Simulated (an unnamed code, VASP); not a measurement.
## Ti2Cl: VASP beside the unnamed code

```
Ti Cl
1.0
     2.31427    1.33614    2.69256
    -2.31427    1.33614    2.69256
     0.00000   -2.67229    2.69256
Ti Cl
2 1
Direct
  0.78021 0.78021 0.78021
  0.21979 0.21979 0.21979
  0.50000 0.50000 0.50000
```

Alike in both runs: functional PBE; k mesh 5 × 5 × 5; occupations gaussian, width 0.2 eV; collinear spin.

The unnamed code relaxed the structure, and its values are those at the end. VASP's run is a single point on that final structure, the one shown.

|  | VASP | unnamed code |
| --- | --- | --- |
| version | VASP 6.6.1 | unnamed code |
| potentials or method | VASP PAW PBE potentials, release 64 (Ti_sv, Cl) | scalar-relativistic, plane waves, PAW |
| plane-wave cutoff (eV) | 520 | 420 |
| valence electrons in the cell | 31 | 31 |

```tsv
	VASP	unnamed code	unnamed code less VASP
gap on the k mesh at the Fermi level (eV)	none	none	-
pressure (GPa)	0.4	0.2	-0.27
rms of the force components (eV/Å)	0.045	0.027	-0.0175
net moment per atom (μB)	0.00	0.00	0.000
```

A gap of «none» marks a metal or a gap that the smearing closes. The unnamed code's warnings: seeded moment not kept.

Run times:

- unnamed code: 68 s of wall time on 1 thread of an Intel Xeon at 2.5 GHz (Skylake/Cascade Lake), started by `dft run input.yaml --threads 1 --pin off --max-ram 2560MiB --backend cpu --events-out ev --progress --plain --runs-dir out`.

Each run was timed once on a shared host, so it is rough. The unnamed code's time covers its whole relaxation, of 7 steps. The unnamed code was a development build. These times show the scale of the cost.
